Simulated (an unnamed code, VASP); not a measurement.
**SnH: VASP beside the unnamed code**

Contents of INCAR:

```
PREC = Accurate
ENCUT = 600
EDIFF = 1E-6
ISMEAR = 0
SIGMA = 0.1
LREAL = False
LASPH = True
NELM = 100
ALGO = Normal
ISIF = 3
LWAVE = False
LCHARG = False
GGA = PE
IBRION = 2
NSW = 100
EDIFFG = -0.01
```

The input KPOINTS:

```
regular mesh
0
Gamma
  18 18 8
```

Contents of POSCAR:

```
SnH
1.0
    3.4533254350      0.0000000000      0.0000000000
   -1.7266627175      2.9906675543      0.0000000000
    0.0000000000      0.0000000000      5.8924918729
Sn H
2 2
Direct
    0.3333333333      0.6666666667      0.2500000000
    0.6666666667      0.3333333333      0.7500000000
    0.0000000000      0.0000000000      0.0000000000
    0.0000000000      0.0000000000      0.5000000000
```

Input for the unnamed code:

```yaml
crystal:
  lattice:
    - [3.453325435, 0.0, 0.0]
    - [-1.7266627175, 2.9906675543, 0.0]
    - [0.0, 0.0, 5.8924918729]
  atoms:
    - { symbol: Sn, position: [0.3333333333, 0.6666666667, 0.25] }
    - { symbol: Sn, position: [0.6666666667, 0.3333333333, 0.75] }
    - { symbol: H, position: [0.0, 0.0, 0.0] }
    - { symbol: H, position: [0.0, 0.0, 0.5] }
basis:
  ecutwfc: 420
kpoints:
  mp_grid: { grid: [18, 18, 8] }
hamiltonian:
  xc: pbe
scf:
  occupations: { method: gaussian, width: 0.1 }
output:
  forces: true
  stress: true
  eigenvalues: true
relax:
  adjacent_minimum: "off"
  f_tol: 0.01
  max_steps: 80
  cell: { stress_tol: 0.05 }
```

Change from the starting cell: species swapped into the MnSb type (P6_3/mmc, No. 194).

Alike in both runs: task relaxation of cell and atoms; functional PBE; k mesh 18 × 18 × 8; occupations gaussian, width 0.1 eV; no spin polarisation.

```csv
,VASP,unnamed code
version,VASP 6.6.1,unnamed code
potentials or method,"VASP PAW PBE potentials, release 64 (Sn_d, H)","scalar-relativistic, plane waves, PAW"
plane-wave cutoff (eV),600,420
valence electrons in the cell,30,30
```

|  | VASP | unnamed code | unnamed code less VASP |
| --- | --- | --- | --- |
| gap on the k mesh at the Fermi level, each at its own relaxed structure (eV) | none | none | - |
| relaxed volume (Å³/atom) | 15.45 | 15.44 | -0.007 |
| relaxed length of the cell vector where the two differ most in proportion (Å) | 5.927 | 5.936 | +0.0089 |

A gap of «none» marks a metal or a gap that the smearing closes.

Time and hardware:

|  | VASP | unnamed code |
| --- | --- | --- |
| wall time | not given | 26 s |
| run on | 1 core | 1 thread |
| processor | Intel Xeon 8259CL | Intel Xeon 6975P-C (Granite Rapids) |
| launch command | `mpirun -np 1 vasp_std > vasp.out` | `dft run input.yaml --threads 1 --pin off --max-ram 2560MiB --backend cpu --events-out ev --progress --plain --runs-dir out` |

Each time is that of a single run on a shared host, so it is rough. The unnamed code's time covers its whole relaxation, of 5 steps. The unnamed code was a development build.
